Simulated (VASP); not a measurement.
## Te4Mo3: single point with r2SCAN

The system is Te4Mo3.

```xyz
14
Lattice="5.1497 2.9732 3.9354 -5.1497 2.9732 3.9354 0.0000 -5.9464 3.9354" Properties=species:S:1:pos:R:3 pbc="T T T"
Te    0.0000    0.0000    3.4031
Te    0.0000    0.0000    8.4032
Te    1.3633    3.0307    6.8456
Te   -3.3064   -0.3347    6.8456
Te    1.9430   -2.6960    6.8456
Te   -1.3633   -3.0307    4.9606
Te    3.3064    0.3347    4.9606
Te   -1.9430    2.6960    4.9606
Mo    3.6120    3.1040    5.0752
Mo   -4.4942    1.5761    5.0752
Mo    0.8821   -4.6801    5.0752
Mo   -3.6120   -3.1040    6.7310
Mo    4.4942   -1.5761    6.7310
Mo   -0.8821    4.6801    6.7310
```

| Property | Result |
| --- | --- |
| Program | VASP 6.6.1 |
| Task | single point |
| Functional | r2SCAN |
| Potentials or basis | VASP PAW PBE potentials, release 64 (Te, Mo_sv) |
| Cutoff | 520 eV |
| k mesh | 5 × 5 × 5 |
| Occupations | fermi-dirac, width 0.1 eV |
| Spin | no spin polarisation |
| Dipole correction | no |
| Further INCAR settings | ALGO = Normal; EDIFF = 1e-06; NBANDS = 79 |

* Pressure: 1.0 GPa
* Largest force: 0.051 eV/Å
* Band gap on the k mesh: zero (filled and empty bands touch)

Forces in eV/Å, atoms in the order of the input:
```
Te   0.000  0.000  0.034
Te   0.000  0.000 -0.034
Te   0.000 -0.024  0.000
Te   0.021  0.012  0.000
Te  -0.021  0.012  0.000
Te   0.000  0.024  0.000
Te  -0.021 -0.012  0.000
Te   0.021 -0.012  0.000
Mo  -0.046 -0.004  0.022
Mo   0.027 -0.038  0.022
Mo   0.019  0.042  0.022
Mo   0.046  0.004 -0.022
Mo  -0.027  0.038 -0.022
Mo  -0.019 -0.042 -0.022
```

Levels at points of the mesh, in eV from the Fermi level:
```tsv
k point	band 63	band 64	band 65	band 66	band 67	band 68	band 69	band 70
(0.00, 0.00, 0.00)	-0.63	-0.21	-0.21	-0.11	0.57	0.57	1.75	1.75
```

Run time: 21 min on 4 MPI ranks on Oxide Virtual Turin-like Processor, on a shared host, peak memory 0.72 GiB a rank.

Caveat: the PAW data sets were made with another functional, which shifts forces and pressure a little; spin-orbit coupling is left out, which moves the levels of the heavy elements.
